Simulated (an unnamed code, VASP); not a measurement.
**One calculation of Na, two programs**

File INCAR:

```
SYSTEM = Na
PREC = Accurate
ENCUT = 600
EDIFF = 1E-6
ISMEAR = -1
SIGMA = 0.05
LREAL = .False.
LASPH = .True.
NELM = 100
ALGO = Fast
ISIF = 3
LWAVE = .False.
LCHARG = .False.
IBRION = 2
NSW = 60
EDIFFG = -0.01
```

File KPOINTS:

```
regular mesh
0
Gamma
  9 9 9
  0 0 0
```

File POSCAR:

```
Na
1.0
   -2.1410000000      2.1410000000      2.1410000000
    2.1410000000     -2.1410000000      2.1410000000
    2.1410000000      2.1410000000     -2.1410000000
Na
1
Direct
    0.0000000000      0.0000000000      0.0000000000
```

Contents of input.yaml:

```yaml
crystal:
  lattice:
    - [-2.141, 2.141, 2.141]
    - [2.141, -2.141, 2.141]
    - [2.141, 2.141, -2.141]
  atoms:
    - { symbol: Na, position: [0.0, 0.0, 0.0] }
hamiltonian:
  xc: lda
  pseudopotentials: { kind: paw }
kpoints:
  mp_grid: { grid: [9, 9, 9] }
scf:
  occupations: { method: fermi_dirac, width: 0.05 }
output:
  forces: true
  stress: true
  eigenvalues: true
relax:
  f_tol: 0.01
  max_steps: 40
  cell: { stress_tol: 0.05 }
```

Alike in both runs: task relaxation of cell and atoms; functional LDA; k mesh 9 × 9 × 9; occupations fermi-dirac, width 0.05 eV; no spin polarisation.

```csv
,VASP,unnamed code
version,VASP 6.6.1,unnamed code
potentials or method,"VASP PAW LDA potentials, release 64 (Na_pv)",unnamed-code PAW
plane-wave cutoff (eV),600,420
valence electrons in the cell,7,9
```

VASP gave:

- gap on the k mesh at the Fermi level, each at its own relaxed structure (eV): none
- relaxed volume (Å³/atom): 33.24
- relaxed cell length with the largest relative difference (Å): 3.508

Estimate the unnamed code's values.

gap on the k mesh at the Fermi level, each at its own relaxed structure (eV): none; relaxed volume (Å³/atom): 33.30; relaxed cell length with the largest relative difference (Å): 3.510.

LDA's correlation is that of Perdew and Zunger in VASP and of Perdew and Wang (1992) in the unnamed code. A gap of «none» marks a metal or a gap that the smearing closes. VASP's potentials hold 7 valence electrons a cell and the unnamed code's 9, so a difference there can come from the potentials and not from the codes.

Noted on VASP's run: the volume moved by over 15 %. Noted on the unnamed code's run: the volume moved by over 15 %; the plane-wave basis is chosen anew once the cell has moved, so the energies of steps on either side of that aren't comparable.

Run times:

|  | VASP | unnamed code |
| --- | --- | --- |
| wall time | not given | 3.6 s |
| run on | 1 core | 2 threads |
| processor | Intel Xeon 6975P-C | Arm Neoverse N1 |
| launch command | `mpirun -np 1 vasp_std > vasp.out` | `dft run input.yaml --threads 2 --pin off --max-ram 5632MiB --backend cpu --events-out ev --progress --plain --runs-dir out` |

Each time is that of a single run on a shared host, so it is rough. The unnamed code's time covers its whole relaxation, of 5 steps. The unnamed code was a development build.
